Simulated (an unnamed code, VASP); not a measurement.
## Re: VASP beside the unnamed code

```xyz
2
Lattice="2.7598 0.0000 0.0000 -1.3799 2.3901 0.0000 0.0000 0.0000 4.4572" Properties=species:S:1:pos:R:3 pbc="T T T"
Re    0.0000    1.5934    1.1143
Re    1.3799    0.7967    3.3429
```

Alike in both runs: task single point; functional r2SCAN; k mesh 13 × 13 × 7; no spin polarisation.

```csv
,VASP,unnamed code
version,VASP 6.6.1,unnamed code
potentials or method,"VASP PAW PBE potentials, release 64 (Re)","plane waves (500 eV) with PAW, scalar-relativistic"
plane-wave cutoff (eV),520,500
occupations,"methfessel-paxton of order 1, width 0.1 eV","cold, width 0.1 eV"
valence electrons in the cell,14,30
```

```tsv
	VASP	unnamed code	unnamed code less VASP
pressure (GPa)	-0.2	-0.3	-0.10
traceless stress, the component that is largest in VASP (GPa)	-0.15	0.11	+0.259
```

VASP's potentials were made for PBE, not for r2SCAN. VASP's potentials hold 14 valence electrons a cell and the unnamed code's 30, so a difference there can come from the potentials and not from the codes.

Neither program's run includes spin-orbit coupling.

How long it took:

- unnamed code: 4.7 s of wall time on 2 threads of an Arm Neoverse V1, started by `dft run input.yaml --threads 2 --pin off --max-ram 5120MiB --backend cpu --events-out ev --progress --plain --runs-dir out`.

Each time is that of a single run on a host shared with other jobs, which can slow it. A time includes anything else that the run computed. The unnamed code was a development build. These times show the scale of the cost.
